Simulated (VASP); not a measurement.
# LiAl72O108 (a cell with a defect) in VASP: further runs

Runs on LiAl72O108 (a cell with a defect). Level: PBE. Tasks: relaxation of the atoms, single point.

Everything below comes from runs of VASP 6.6.1. Logs are shortened: lines on timing, memory, paths and dates and some standing lists are left out, and cuts for length are marked.

**1. The cell of the first run**

The cell holds a defect, 181 atoms: a = 14.424 Å, b = 14.424 Å, c = 10.361 Å, α = 62.35°, β = 62.35°, γ = 60.00°.

**2. Relaxation of the atoms, PBE**

The input, INCAR:

```
PREC     = Accurate       # precision mode
ENCUT    = 520            # plane-wave cutoff, eV
EDIFF    = 1E-6           # SCF threshold, eV
ISMEAR   = -1             # smearing method
SIGMA    = 0.01           # smearing width, eV
LREAL    = Auto         
LASPH    = True           # aspherical terms in the spheres
NELM     = 100            # most SCF steps
ALGO     = Normal         # electronic algorithm
ISIF     = 2              # what is computed and relaxed
LWAVE    = False          # write WAVECAR
LCHARG   = False          # write CHGCAR
GGA      = PE             # functional
IBRION   = 2              # ionic algorithm
NSW      = 90             # ionic steps
EDIFFG   = -0.02          # ionic threshold
NELECT   = 866.0        
NCORE    = 2
```

The input, KPOINTS:

```
regular mesh
0
Gamma
  1 1 1
```

The input, POSCAR:

```
LiAl72O108
1.0
   -7.2118252900     12.4912478100      0.0000000000
  -14.4236505700      0.0000000000      0.0000000000
   -4.8078835200      2.7758328500      8.7484141900
Al O Li
72 108 1
Direct
    0.1177094900      0.1172676700      0.4713237300
    0.0495204300      0.0490858100      0.2783206700
    0.2839740100      0.2837633200      0.2223277200
    0.2159110500      0.2156947800      0.0287248200
    0.1175406700      0.1171777100      0.9717255700
    0.0496011100      0.0491247800      0.7778575200
[... 173 lines left out ...]
    0.9167074900      0.8148845400      0.8745696700
    0.5061580000      0.4972830000     -0.2500000000
```

Potentials or basis: VASP PAW PBE potentials, release 64 (Al, O, Li_sv).

Launch:

```console
$ cat potpaw_PBE.64/Al/POTCAR potpaw_PBE.64/O/POTCAR potpaw_PBE.64/Li_sv/POTCAR > POTCAR
$ mpirun -np 8 vasp_gam > vasp.out
```

OUTCAR:

```text
PREC = Accurate
   ENCUT = 520
   EDIFF = 1E-6
   ISMEAR = -1
   LREAL = Auto
   LASPH = True
   NELM = 100
   ISIF = 2
   GGA = PE
   IBRION = 2
   NSW = 90
   EDIFFG = -0.02
   NELECT = 866.0

 ion  position               nearest neighbor table
   1  0.118  0.117  0.471-  74 1.87  78 1.87  77 1.88 105 1.99  79 1.99 154 1.99   6 2.68  56 2.81
                            24 2.82   8 2.82  26 3.24   2 3.25  10 3.25
   2  0.050  0.049  0.278-  74 1.87 101 1.87 150 1.88  99 1.99  73 1.99 148 1.99   5 2.68  19 2.82
                            67 2.82  51 2.82  17 3.25   1 3.25  49 3.25
   3  0.284  0.284  0.222- 109 1.87  75 1.87  88 1.88  78 1.98  86 1.98 113 2.00   8 2.68  10 2.81
                            34 2.82  26 2.82   4 3.25  28 3.25  12 3.26
   4  0.216  0.216  0.029-  75 1.87  76 1.87  73 1.87  84 1.99 119 1.99  92 2.00   7 2.67  29 2.82
                             5 2.82  13 2.83  51 3.24  19 3.25   3 3.25
   5  0.118  0.117  0.972-  84 1.87  80 1.87  83 1.89  73 1.99  99 1.99 148 1.99   2 2.68  52 2.80
                            20 2.82   4 2.82  30 3.24   6 3.25  14 3.26
   6  0.050  0.049  0.778-  80 1.87 107 1.87 156 1.89 105 1.99  79 1.99 154 1.99   1 2.68  23 2.81
                            55 2.82  71 2.82  53 3.24  21 3.25   5 3.25
   7  0.283  0.284  0.723- 115 1.87  81 1.87  94 1.88  92 1.98  84 1.99 119 2.00   4 2.67  14 2.81
                            38 2.82  30 2.83  32 3.21  16 3.25   8 3.26
   8  0.216  0.216  0.528-  81 1.87  79 1.87  82 1.87  78 1.99  86 1.99 113 2.00   3 2.68  25 2.81
                             1 2.82   9 2.82  55 3.24  23 3.25   7 3.26
   9  0.118  0.451  0.471-  86 1.87  90 1.87  89 1.87  91 1.99  81 1.99 166 2.00  14 2.68  64 2.81
[... 21 lines left out ...]
  20  0.216  0.883  0.028-  97 1.87  99 1.87 100 1.88 143 1.99 108 1.99  80 2.00  23 2.68  45 2.82
                             5 2.82  21 2.82  11 3.25  67 3.25  19 3.25
  21  0.118  0.784  0.971- 108 1.87 104 1.87 107 1.88 172 1.99  97 1.99  87 2.00  18 2.68  68 2.82
                            12 2.82  20 2.82  46 3.25   6 3.25  22 3.25
  22  0.049  0.716  0.778- 104 1.87  95 1.87 180 1.88 103 1.99  93 1.99 178 1.99  17 2.68  71 2.82
                            15 2.82  63 2.82  13 3.25  69 3.25  21 3.25
  23  0.284  0.951  0.722- 105 1.87  82 1.87 139 1.88 108 1.99 143 1.99  80 1.99  20 2.68  46 2.81
                             6 2.81  30 2.82  24 3.25  48 3.25   8 3.25
  24  0.216  0.883  0.528- 103 1.87 105 1.87 106 1.88 137 1.99 102 1.99  74 1.99  19 2.68  41 2.82
                             1 2.82  17 2.82  71 3.25  15 3.25  23 3.25
  25  0.450  0.116  0.474- 110 1.87 113 1.88 114 1.88  82 1.97 141 1.98 115 2.00  30 2.68   8 2.81
                            48 2.81  32 2.85  26 3.25  50 3.27  34 3.27
  26  0.382  0.049  0.279- 137 1.87  78 1.87 110 1.87  76 1.99 135 1.99 109 1.99  29 2.68  43 2.82
                            19 2.82   3 2.82  41 3.24   1 3.24  25 3.25
  27  0.611  0.278  0.248- 114 1.88 149 1.88 122 1.88 145 1.94 111 1.99 124 1.99  32 2.56  58 2.79
                            50 2.80  34 2.80
  28  0.549  0.216  0.028- 112 1.87 111 1.87 109 1.88 120 1.97 128 1.99 155 1.99  31 2.68  37 2.82
                            29 2.82  53 2.83  43 3.25   3 3.25
  29  0.450  0.117  0.973- 116 1.87 119 1.87 120 1.89  76 1.98 135 1.98 109 1.99  26 2.68  44 2.81
                             4 2.82  28 2.82  30 3.25  38 3.25  54 3.26
  30  0.382  0.049  0.780- 143 1.87  84 1.87 116 1.87 115 1.98  82 2.00 141 2.00  25 2.68  23 2.82
[... 408 lines left out ...]

 number of electron     866.0000148 magnetization

 Free energy of the ion-electron system (eV)
  ---------------------------------------------------
  ext. energy  EPLUGINS =         0.00000000
  ---------------------------------------------------
  free energy    TOTEN  =     -1355.16475546 eV

  energy without entropy =    -1355.16475546  energy(sigma->0) =    -1355.16475546

------------------------ aborting loop because EDIFF is reached ----------------------------------------

  FORCE on cell =-STRESS in cart. coord.  units (eV):
  Direction    XX          YY          ZZ          XY          YZ          ZX
  --------------------------------------------------------------------------------------
  -------------------------------------------------------------------------------------
  Total       -9.4426749     -9.0866782      3.0699652      0.4705720     -0.1935120     -0.0539969
  in kB       -9.5983209     -9.2364563      3.1205682      0.4783285     -0.1967017     -0.0548870
  external PRESSURE =      -5.2380697 kB  Pullay stress =       0.0000000 kB
[... 626 lines left out ...]
  FREE ENERGIE OF THE ION-ELECTRON SYSTEM (eV)
  ---------------------------------------------------
  free  energy   TOTEN  =     -1356.6711432367 eV

  energy  without entropy=    -1356.6711432367  energy(sigma->0) =    -1356.67114324

[... ionic steps 4 to 15 ...]

--------------------------------------- Ionic step       16  -------------------------------------------

 number of electron     866.0000140 magnetization

------------------------ aborting loop because EDIFF is reached ----------------------------------------
[... 425 lines left out ...]
--------------------------------------- Ionic step       18  -------------------------------------------

 number of electron     866.0000141 magnetization

 Free energy of the ion-electron system (eV)
  ---------------------------------------------------
  ext. energy  EPLUGINS =         0.00000000
  ---------------------------------------------------
  free energy    TOTEN  =     -1357.16490320 eV

  energy without entropy =    -1357.16490320  energy(sigma->0) =    -1357.16490320

 E-fermi :   6.2057     XC(G=0): -11.5494

 val. band max:        5.8512672068   @ k =   0.0000   0.0000   0.0000
 cond. band min:      11.6904675611   @ k =   0.0000   0.0000   0.0000
 fundamental gap:      5.8392003543
 Fermi energy:         6.2057173109

 k-point     1 :       0.0000    0.0000    0.0000
  band No.  band energies     occupation
      1     -37.0880      2.00000
      2     -13.1897      2.00000
      3     -12.6902      2.00000
      4     -12.6812      2.00000
      5     -12.6522      2.00000
      6     -12.6289      2.00000
[... 437 lines left out ...]
    444      14.2339      0.00000
    445      14.6388      0.00000
 [bands above 445 left out]

------------------------ aborting loop because EDIFF is reached ----------------------------------------

  FORCE on cell =-STRESS in cart. coord.  units (eV):
  Direction    XX          YY          ZZ          XY          YZ          ZX
  --------------------------------------------------------------------------------------
  -------------------------------------------------------------------------------------
  Total       -9.7331246     -9.0955586     -0.8080690      0.5548680     -0.1671316      0.2739056
  in kB       -9.8935582     -9.2454831     -0.8213886      0.5640140     -0.1698864      0.2784204
  external PRESSURE =      -6.6534766 kB  Pullay stress =       0.0000000 kB
[... 196 lines left out ...]
  FREE ENERGIE OF THE ION-ELECTRON SYSTEM (eV)
  ---------------------------------------------------
  free  energy   TOTEN  =     -1357.1649031994 eV

  energy  without entropy=    -1357.1649031994  energy(sigma->0) =    -1357.16490320

 reached required accuracy - stopping structural energy minimisation
```

CONTCAR:

```text
LiAl72O108
   1.00000000000000
    -7.2118252900000002   12.4912478100000008    0.0000000000000000
   -14.4236505699999995    0.0000000000000000    0.0000000000000000
    -4.8078835199999999    2.7758328500000000    8.7484141900000001
  Al              O               Li
    72   108     1
Direct
     0.1172450362425924    0.1173297724994890    0.4717418175676921
     0.0491699167110065    0.0494276212353237    0.2781751656485617
     0.2829807497153598    0.2830333566332517    0.2241900128818227
     0.2156472846062187    0.2156784976414554    0.0290675327858548
     0.1172738951297345    0.1173828454856987    0.9717746093031717
     0.0492123701405217    0.0492688884822576    0.7782981651213584
[... 173 lines left out ...]
     0.9169240875698950    0.8148493196613159    0.8746518776927346
     0.5000428347304057    0.4999081220429592    0.7501583023695325

  0.00000000E+00  0.00000000E+00  0.00000000E+00
  0.00000000E+00  0.00000000E+00  0.00000000E+00
  0.00000000E+00  0.00000000E+00  0.00000000E+00
  0.00000000E+00  0.00000000E+00  0.00000000E+00
  0.00000000E+00  0.00000000E+00  0.00000000E+00
  0.00000000E+00  0.00000000E+00  0.00000000E+00
[... 173 lines left out ...]
  0.00000000E+00  0.00000000E+00  0.00000000E+00
  0.00000000E+00  0.00000000E+00  0.00000000E+00
```

Run time: 55 min. Hardware: 8 MPI ranks of AMD EPYC 7R13 (Zen 3), shared host; peak memory 0.41 GiB.

Results:

| Property | Result |
| --- | --- |
| Free energy | -1357.1649 eV |
| Energy gained by relaxing | 11.1 meV/atom |
| Ionic steps | 18 |
| Largest force after relaxing | 0.018 eV/Å |

The path:
| step | energy change (eV) | largest force (eV/Å) | pressure (GPa) |
| --- | --- | --- | --- |
| 1 | 0.0000 | 5.7918 | -0.52 |
| 2 | -0.4278 | 4.4927 | -0.31 |
| 3 | -1.5064 | 1.1591 | -0.58 |
| 4 | -1.8181 | 0.6958 | -0.64 |
| 5 | -1.8182 | 0.7050 | -0.64 |
| 6 | -1.9263 | 0.2424 | -0.66 |
| 7 | -1.9275 | 0.2510 | -0.65 |
| 8 | -1.9690 | 0.1326 | -0.66 |
| 9 | -1.9692 | 0.1383 | -0.66 |
| 10 | -1.9860 | 0.0947 | -0.66 |
| 11 | -1.9861 | 0.0992 | -0.66 |
| 12 | -1.9933 | 0.0522 | -0.66 |
| 13 | -1.9934 | 0.0647 | -0.66 |
| 14 | -1.9971 | 0.0421 | -0.66 |
| 15 | -1.9972 | 0.0523 | -0.66 |
| 16 | -1.9991 | 0.0260 | -0.67 |
| 17 | -1.9991 | 0.0286 | -0.67 |
| 18 | -2.0001 | 0.0179 | -0.67 |

Caveat: the k points lie up to 0.72 Å⁻¹ apart; the cell carries a net charge on a neutralising background, which shifts energy and pressure; the cell is charged against a uniform background, so pressure and absolute levels hang on convention; the cutoff is under 1.25 times the usual one of these potentials, so pressure, stress and relaxed cells hold a basis-set (Pulay) error.

[end of part 1 of 2]
